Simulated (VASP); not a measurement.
Runs of VASP 6.6.1 on GaAs. The structure is that of space group F-43m (No. 216), or close to it. The cells are those of the table. 

| task | cell | smearing | gap on the mesh (eV) | pressure (GPa) | relaxed volume (Å³/atom) |
| --- | --- | --- | --- | --- | --- |
| relaxation of cell and atoms | relaxed from a = 3.962 Å, angles 60.0°, 2 atoms | gaussian 0.02 eV | 0.50 | 0.0 | 22.08 |
| single point | a = 4.078 Å, angles 60.0°, 2 atoms | gaussian 0.02 eV | (a) | -5.0 | - |
| single point | a = 4.040 Å, angles 60.0°, 2 atoms | gaussian 0.02 eV | 0.10 | -3.5 | - |
| single point | a = 3.922 Å, angles 60.0°, 2 atoms | gaussian 0.02 eV | (b) | 2.8 | - |
| relaxation of cell and atoms | relaxed from a = 4.066 Å, angles 60.0°, 2 atoms | gaussian 0.1 eV | 0.50 | 0.0 | 22.08 |

Alike in all rows: level LDA; potentials or basis VASP PAW LDA potentials, release 64 (Ga_d, As); no spin polarisation; k mesh 12 × 12 × 12; cutoff (eV) 500.

Question: Fill in the values left out.

Answer: (a) none; (b) 0.77.

Caveats: semilocal functionals underestimate gaps, and a narrow one can read as zero; the cell stands under tension (at least some runs).

A k mesh can miss the band edges, and the runs leave out spin-orbit coupling on As, Ga.

Wall time of the runs with 2 atoms in the input: LDA single point (3 runs), 38 to 50 s each; LDA cell relaxation (2 runs), 78 s to 2.5 min each. They ran on one MPI rank of Intel Xeon 8481C. Launch command: `mpirun -np 1 vasp_std > vasp.out`. The times give a sense of scale, and aren't a controlled comparison. The hosts were shared, so the times are rough.
